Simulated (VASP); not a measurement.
MoP: single point with PBEsol

System: MoP, a slab with vacuum.

```
Mo P
1.0
     3.17414    0.00000    0.00000
     0.00000    3.20623    0.00000
     0.00000    0.00000   23.47892
Mo P
3 3
Cartesian
  0.0000 1.6031 8.5000
  0.0000 0.0000 11.2767
  0.0000 1.6031 14.0166
  1.5871 0.0000 9.4256
  1.5871 1.6031 12.2119
  1.5871 0.0000 15.0512
```

```yaml
Program: VASP 6.6.1
Task: single point
Functional: PBEsol
Potentials_or_basis: VASP PAW PBE potentials, release 64 (Mo_sv, P)
Cutoff: 520 eV
k_mesh: 9 × 9 × 1
Occupations: gaussian, width 0.1 eV
Spin: no spin polarisation
```

```
Largest force          : 1.987 eV/Å
Band gap on the k mesh : zero (an odd number of electrons rules out a gap without spin polarisation)
```

Forces in eV/Å, atoms in the order of the input:
```
Mo   0.000  0.000  1.987
Mo   0.000  0.000 -0.318
Mo   0.000  0.000  0.027
P    0.000  0.000 -1.717
P    0.000  0.000 -0.004
P    0.000  0.000  0.025
```

Levels at points of the mesh, in eV from the Fermi level:
```csv
k point,band 27,band 28,band 29,band 30,band 31,band 32
"(0.00, 0.00, 0.00)",-0.42,-0.28,-0.17,0.41,0.61,1.58
```

Wall time 9 min on 1 thread of Intel(R) Xeon(R) Platinum 8259CL CPU @ 2.50GHz (Skylake/Cascade Lake), on a shared host, peak memory 0.41 GiB.

Caveat: the PAW data sets were made with another functional, which shifts forces and pressure a little; an odd number of electrons without spin polarisation forces a metal; a magnetic or distorted state may lie lower.
